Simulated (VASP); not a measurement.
# ZrB (Pmm2) in VASP: notebook, part 2 of 2

VASP 6.6.1. The steps go on from the part before.

**3. Single point, PBE**

INCAR

```
ALGO     = Normal         # electronic algorithm
EDIFF    = 1E-6           # SCF threshold, eV
ENCUT    = 500            # plane-wave cutoff, eV
GGA      = PE             # functional
GGA_COMPAT= F            
ISIF     = 2              # what is computed and relaxed
ISMEAR   = 0              # smearing method
LASPH    = T              # aspherical terms in the spheres
LCHARG   = F              # write CHGCAR
LREAL    = F              # projectors in reciprocal space
LWAVE    = F              # write WAVECAR
NBANDS   = 14             # bands
NELM     = 120            # most SCF steps
PREC     = Accurate       # precision mode
SIGMA    = 0.016          # smearing width, eV
```

KPOINTS

```
k-points
0
Gamma
  8 8 9
```

POSCAR

```
ZrB
1.0
    3.3062878900      0.0000000000      0.0000000000
    0.0000000000      3.3548418900      0.0000000000
    0.0000000000      0.0000000000      2.9433425900
Zr B
1 1
Direct
    0.0000000000      0.5000000000      0.1430201400
    0.5000000000      0.0000000000      0.7684669200
```

Potentials or basis: VASP PAW PBE potentials, release 64 (Zr_sv, B).

On the command line:

```
cat potpaw_PBE.64/Zr_sv/POTCAR potpaw_PBE.64/B/POTCAR > POTCAR
mpirun -np 1 vasp_std > vasp.out
```

OUTCAR:

```text
EDIFF = 1E-6
   ENCUT = 500
   GGA = PE
   ISIF = 2
   ISMEAR = 0
   LASPH = T
   LREAL = F
   NELM = 120
   PREC = Accurate

 ion  position               nearest neighbor table
   1  0.000  0.500  0.143-   2 2.60   2 2.60   2 2.60   2 2.60   2 2.99   2 2.99   2 2.99   2 2.99

   2  0.500  0.000  0.768-   1 2.60   1 2.60   1 2.60   1 2.60   1 2.99   1 2.99   1 2.99   1 2.99

  LATTYP: Found a simple orthorhombic cell.
 ALAT       =     2.9433425900
 B/A-ratio  =     1.1233105861
 C/A-ratio  =     1.1398067970

  Lattice vectors:

 A1 = (   0.0000000000,   0.0000000000,   2.9433425900)
 A2 = (   3.3062878900,   0.0000000000,   0.0000000000)
 A3 = (   0.0000000000,   3.3548418900,   0.0000000000)

Analysis of symmetry for initial positions (statically):
=====================================================================
 Subroutine PRICEL returns:
 Original cell was already a primitive cell.

 Routine SETGRP: Setting up the symmetry group for a
 simple orthorhombic supercell.

 Subroutine GETGRP returns: Found  4 space group operations
 (whereof  4 operations were pure point group operations)
 out of a pool of  8 trial point group operations.

The static configuration has the point symmetry C_2v.

Analysis of symmetry for dynamics (positions and initial velocities):
=====================================================================
 Subroutine PRICEL returns:
 Original cell was already a primitive cell.

 Routine SETGRP: Setting up the symmetry group for a
 simple orthorhombic supercell.

 Subroutine GETGRP returns: Found  4 space group operations
 (whereof  4 operations were pure point group operations)
 out of a pool of  8 trial point group operations.

The dynamic configuration has the point symmetry C_2v.

 Subroutine INISYM returns: Found  4 space group operations
 (whereof  4 operations are pure point group operations),
 and found     1 'primitive' translations

[... 123 lines left out ...]
   LEPSILON=     F    determine dielectric tensor
   LRPA    =     F    only Hartree local field effects (RPA)
 non-spin polarized calculation
 Gauss-broadening in eV      SIGMA  =   0.02
  energy-cutoff  :      500.00
  volume of cell :       32.65
 maximum number of plane-waves:       848
   NGX = 13   NGY = 13   NGZ = 11

 number of electron      15.0000001 magnetization

 Free energy of the ion-electron system (eV)
  ---------------------------------------------------
  ext. energy  EPLUGINS =         0.00000000
  ---------------------------------------------------
  free energy    TOTEN  =       -14.72502065 eV

  energy without entropy =      -14.72467181  energy(sigma->0) =      -14.72484623

 E-fermi :   7.5513     XC(G=0): -11.0558

 val. band max:        7.5474984052   @ k =   0.1250   0.1250   0.1111
 cond. band min:       7.5539504401   @ k =   0.1250   0.1250   0.0000
 fundamental gap:      0.0064520349
 Fermi energy:         7.5513302733

 k-point     1 :       0.0000    0.0000    0.0000
  band No.  band energies     occupation
      1     -41.2757      2.00000
      2     -19.1484      2.00000
      3     -19.1343      2.00000
      4     -18.7255      2.00000
      5      -1.2903      2.00000
      6       5.8510      2.00000
      7       6.1909      2.00000
      8       8.9954      0.00000
      9       9.1932      0.00000
     10      10.7477      0.00000
     11      12.0792      0.00000
     12      12.1201      0.00000
     13      12.1956      0.00000
     14      15.4083      0.00000
[... 377 lines left out ...]
      1     -41.2192      2.00000
      2     -19.4677      2.00000
      3     -19.4423      2.00000
      4     -18.6722      2.00000
      5       0.7831      2.00000
      6       5.0695      2.00000
      7       5.8784      2.00000
      8       6.8523      2.00000
      9      10.3617      0.00000
     10      10.8188      0.00000
     11      12.0212      0.00000
     12      12.2562      0.00000
     13      14.3693      0.00000
     14      15.3016      0.00000

 [... further k-points ...]

------------------------ aborting loop because EDIFF is reached ----------------------------------------

  FORCE on cell =-STRESS in cart. coord.  units (eV):
  Direction    XX          YY          ZZ          XY          YZ          ZX
  --------------------------------------------------------------------------------------
  -------------------------------------------------------------------------------------
  Total       -3.2364280     -3.1103899     -3.5534610      0.0000000      0.0000000      0.0000000
  in kB     -158.8265095   -152.6412385   -174.3847877      0.0000000      0.0000000      0.0000000
  external PRESSURE =    -161.9508452 kB  Pullay stress =       0.0000000 kB

 VOLUME and BASIS-vectors are now :
 -----------------------------------------------------------------------------
  energy-cutoff  :      500.00
  volume of cell :       32.65
      direct lattice vectors                 reciprocal lattice vectors
     3.306287890  0.000000000  0.000000000     0.302454001  0.000000000  0.000000000
     0.000000000  3.354841890  0.000000000     0.000000000  0.298076641  0.000000000
     0.000000000  0.000000000  2.943342590     0.000000000  0.000000000  0.339749781

 POSITION                                       TOTAL-FORCE (eV/Angst)
 -----------------------------------------------------------------------------------
      0.00000      1.67742      0.42096         0.000000      0.000000      0.206623
      1.65314      0.00000      2.26186         0.000000      0.000000     -0.206623
 -----------------------------------------------------------------------------------
    total drift:                               -0.000000      0.000000      0.000063

  FREE ENERGIE OF THE ION-ELECTRON SYSTEM (eV)
  ---------------------------------------------------
  free  energy   TOTEN  =       -14.7250206522 eV

  energy  without entropy=      -14.7246718147  energy(sigma->0) =      -14.72484623
```

OSZICAR:

```text
N       E                     dE             d eps       ncg     rms          rms(c)
DAV:   1     0.893423473117E+02    0.89342E+02   -0.73759E+03  3508   0.958E+02
DAV:   2    -0.108439240744E+02   -0.10019E+03   -0.95652E+02  4370   0.269E+02
DAV:   3    -0.163637413036E+02   -0.55198E+01   -0.54646E+01  6472   0.495E+01
DAV:   4    -0.164744786598E+02   -0.11074E+00   -0.11065E+00  3792   0.561E+00
DAV:   5    -0.164759684092E+02   -0.14897E-02   -0.14897E-02  5054   0.534E-01    0.122E+01
DAV:   6    -0.148541080855E+02    0.16219E+01   -0.39071E+00  3842   0.151E+01    0.436E+00
DAV:   7    -0.147416566358E+02    0.11245E+00   -0.24545E-01  4046   0.405E+00    0.314E+00
DAV:   8    -0.147320827267E+02    0.95739E-02   -0.11590E-01  4430   0.265E+00    0.684E-01
DAV:   9    -0.147249572250E+02    0.71255E-02   -0.16431E-02  3970   0.899E-01    0.217E-01
DAV:  10    -0.147250227264E+02   -0.65501E-04   -0.10605E-03  4118   0.314E-01    0.654E-02
DAV:  11    -0.147250222830E+02    0.44341E-06   -0.78341E-05  4500   0.790E-02    0.126E-02
DAV:  12    -0.147250211578E+02    0.11252E-05   -0.78795E-06  4386   0.231E-02    0.456E-03
DAV:  13    -0.147250206522E+02    0.50557E-06   -0.86251E-07  2972   0.769E-03
   1 F= -.14725021E+02 E0= -.14724846E+02  d E =-.348838E-03
```

It took 13 s on 1 thread of Intel Xeon 8481C, shared host; peak memory 0.18 GiB.

What came out:

```yaml
Free_energy: -14.7250 eV
Pressure: -16.2 GPa
Largest_force: 0.207 eV/Å
Band_gap_on_the_k_mesh: zero (an odd number of electrons rules out a gap without spin polarisation)
```

Forces on the atoms (eV/Å):
```
Zr   0.000  0.000  0.207
B    0.000  0.000 -0.207
```

Stress tensor (GPa, compression positive):
```
-15.88   0.00   0.00
  0.00 -15.26   0.00
  0.00   0.00 -17.44
```

Levels at points of the mesh, in eV from the Fermi level:
```
           k point  band 4  band 5  band 6  band 7  band 8  band 9  band 10  band 11  band 12  band 13
(0.00, 0.00, 0.00)  -26.28   -8.84   -1.70   -1.36    1.44    1.64     3.20     4.53     4.57     4.64
(0.50, 0.00, 0.00)  -26.25   -6.28   -4.64   -1.12   -0.86    1.81     4.53     4.59     5.68     7.90
(0.00, 0.50, 0.00)  -26.25   -6.37   -4.67   -0.91   -0.91    1.82     4.25     4.64     5.70     7.90
(0.50, 0.50, 0.00)  -26.22   -6.84   -1.75   -1.68   -1.12    3.16     3.23     3.95     4.83     6.76
```

Caveat: the cell stands under tension; an odd number of electrons without spin polarisation forces a metal; a magnetic or distorted state may lie lower.

**4. Single point, PBE**

INCAR

```
SYSTEM = ZrB
PREC     = Accurate       ! precision mode
ENCUT    = 500            ! plane-wave cutoff, eV
EDIFF    = 1E-6           ! SCF threshold, eV
ISMEAR   = 0              ! smearing method
SIGMA    = 0.018000000000000002 ! smearing width, eV
LREAL    = .False.        ! projectors in reciprocal space
LASPH    = .True.         ! aspherical terms in the spheres
NELM     = 120            ! most SCF steps
ALGO     = Normal         ! electronic algorithm
ISIF     = 2              ! what is computed and relaxed
LWAVE    = .False.        ! write WAVECAR
LCHARG   = .True.         ! write CHGCAR
GGA      = PE             ! functional
LELF     = .True.         ! ELF
LVHAR    = .True.       
NBANDS   = 14             ! bands
GGA_COMPAT= .False.
```

KPOINTS

```
Automatic mesh
0
Gamma
  8 8 9
  0 0 0
```

POSCAR is that of step 3.

On the command line:

```
cat potpaw_PBE.64/Zr_sv/POTCAR potpaw_PBE.64/B/POTCAR > POTCAR
mpirun -np 1 vasp_std > vasp.out
```

Wall time 26 s (1 thread of Intel Xeon 8481C, shared host); peak memory 0.18 GiB.

It converged, with:

| Quantity | Value |
| --- | --- |
| Free energy | -14.7251 eV |
| Pressure | -16.2 GPa |
| Largest force | 0.207 eV/Å |
| Band gap on the k mesh | zero (an odd number of electrons rules out a gap without spin polarisation) |

Forces in eV/Å, atoms in the order of the input:
```
Zr   0.000  0.000  0.207
B    0.000  0.000 -0.207
```

Stress tensor (GPa, compression positive):
```
-15.88   0.00   0.00
  0.00 -15.22   0.00
  0.00   0.00 -17.42
```

Levels at points of the mesh, in eV from the Fermi level:
```tsv
k point	band 4	band 5	band 6	band 7	band 8	band 9	band 10	band 11	band 12	band 13
(0.00, 0.00, 0.00)	-26.28	-8.84	-1.70	-1.36	1.45	1.64	3.20	4.53	4.57	4.64
(0.50, 0.00, 0.00)	-26.25	-6.28	-4.64	-1.12	-0.86	1.81	4.53	4.59	5.68	7.90
(0.00, 0.50, 0.00)	-26.25	-6.37	-4.67	-0.91	-0.91	1.82	4.25	4.63	5.70	7.90
(0.50, 0.50, 0.00)	-26.22	-6.84	-1.75	-1.68	-1.13	3.16	3.23	3.95	4.83	6.76
```

Caveat: the cell stands under tension; an odd number of electrons without spin polarisation forces a metal; a magnetic or distorted state may lie lower.

**5. Overview**

| smearing | gap on the mesh (eV) | pressure (GPa) | largest force (eV/Å) |
| --- | --- | --- | --- |
| gaussian 0.013 eV | none | -16.2 | 0.21 |
| gaussian 0.016 eV | none | -16.2 | 0.21 |
| gaussian 0.018 eV | none | -16.2 | 0.21 |

Alike in all rows: task single point; level PBE; potentials or basis VASP PAW PBE potentials, release 64 (Zr_sv, B); no spin polarisation; cell as given; k mesh 8 × 8 × 9; cutoff (eV) 500.

Caveats: the cell stands under tension; an odd number of electrons without spin polarisation forces a metal; a magnetic or distorted state may lie lower.

Absolute energies hang on the potentials; compare differences alone.
